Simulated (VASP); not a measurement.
A run of VASP 6.6.1:

Contents of INCAR:

```
PREC     = Accurate       # precision mode
ENCUT    = 500            # plane-wave cutoff, eV
EDIFF    = 1E-6           # SCF threshold, eV
ISMEAR   = 0              # smearing method
SIGMA    = 0.2            # smearing width, eV
LREAL    = F              # projectors in reciprocal space
LASPH    = T              # aspherical terms in the spheres
NELM     = 120            # most SCF steps
ALGO     = Normal         # electronic algorithm
ISIF     = 2              # what is computed and relaxed
LWAVE    = F              # write WAVECAR
LCHARG   = F              # write CHGCAR
GGA      = PE             # functional
NBANDS   = 14             # bands
GGA_COMPAT= F
```

Contents of KPOINTS:

```
Automatic mesh
0
Gamma
  9 9 9
```

POSCAR

```
Si2P
1.0
   -1.5381113662      1.5381113662      4.5867822018
    1.5381113662     -1.5381113662      4.5867822018
    1.5381113662      1.5381113662     -4.5867822018
Si P
2 1
Direct
    0.3455983843      0.3455983843      0.0000000000
    0.6544016157      0.6544016157      0.0000000000
    0.0000000000      0.0000000000      0.0000000000
```

Potentials or basis: VASP PAW PBE potentials, release 64 (Si, P).

Command:

```sh
$ cat potpaw_PBE.64/Si/POTCAR potpaw_PBE.64/P/POTCAR > POTCAR
$ mpirun -np 1 vasp_std > vasp.out
```

Hardware: 1 thread of Intel Xeon 8481C, with other jobs on the host.

Question: Estimate the wall time of this run.

Answer: Run time: 66 s on 1 thread of Intel Xeon 8481C, with other jobs on the host, peak memory 0.24 GiB. Counts: scf iterations 12, k points 75.
